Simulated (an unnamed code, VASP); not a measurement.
## Two plane-wave programs on LiNbO3

```
Li Nb O
1.0
     2.56872    1.48305    4.62841
    -2.56872    1.48305    4.62841
     0.00000   -2.96610    4.62841
Li Nb O
2 2 6
Direct
  0.30203 0.30203 0.30203
  0.80203 0.80203 0.80203
  0.02001 0.02001 0.02001
  0.52001 0.52001 0.52001
  0.12783 0.38185 0.73948
  0.73948 0.12783 0.38185
  0.38185 0.73948 0.12783
  0.23948 0.88185 0.62783
  0.88185 0.62783 0.23948
  0.62783 0.23948 0.88185
```

Alike in both runs: functional r2SCAN; k mesh 4 × 4 × 4; no spin polarisation.

The unnamed code relaxed the structure, and its values are those at the end. VASP's run is a single point on that final structure, the one shown.

|  | VASP | unnamed code |
| --- | --- | --- |
| version | VASP 6.6.1 | unnamed code |
| potentials or method | VASP PAW PBE potentials, release 64 (Li_sv, Nb_sv, O) | scalar-relativistic, plane waves, PAW |
| plane-wave cutoff (eV) | 520 | 500 |
| occupations | gaussian, width 0.01 eV | fixed |
| valence electrons in the cell | 68 | 68 |

|  | VASP | unnamed code | unnamed code less VASP |
| --- | --- | --- | --- |
| gap on the k mesh at the Fermi level (eV) | 4.03 | 4.04 | +0.014 |
| least direct gap on the mesh (eV) | 4.06 | 4.07 | +0.010 |
| rms of the force components (eV/Å) | 0.019 | 0.000 | -0.0191 |

VASP's potentials were made for PBE, not for r2SCAN.

Noted on VASP's run: the cutoff is under 1.25 times that of the potentials, so the pressure is a little rough.

Run times:

|  | unnamed code | VASP |
| --- | --- | --- |
| wall time | 9 s | not given |
| run on | 8 threads | 1 core |
| processor | Intel Xeon 6975P-C (Granite Rapids) | AMD EPYC 9R45 (Zen 5) |
| launch command | `dft run input.yaml --threads 8 --pin off --max-ram 16384MiB --backend cpu --events-out ev --progress --plain --runs-dir out` | `mpirun -np 1 vasp_std > vasp.out` |

Each run was timed once on a host shared with other jobs, which can slow it. The unnamed code's time covers its whole relaxation, of 8 steps. The unnamed code was a development build. These times show the scale of the cost.
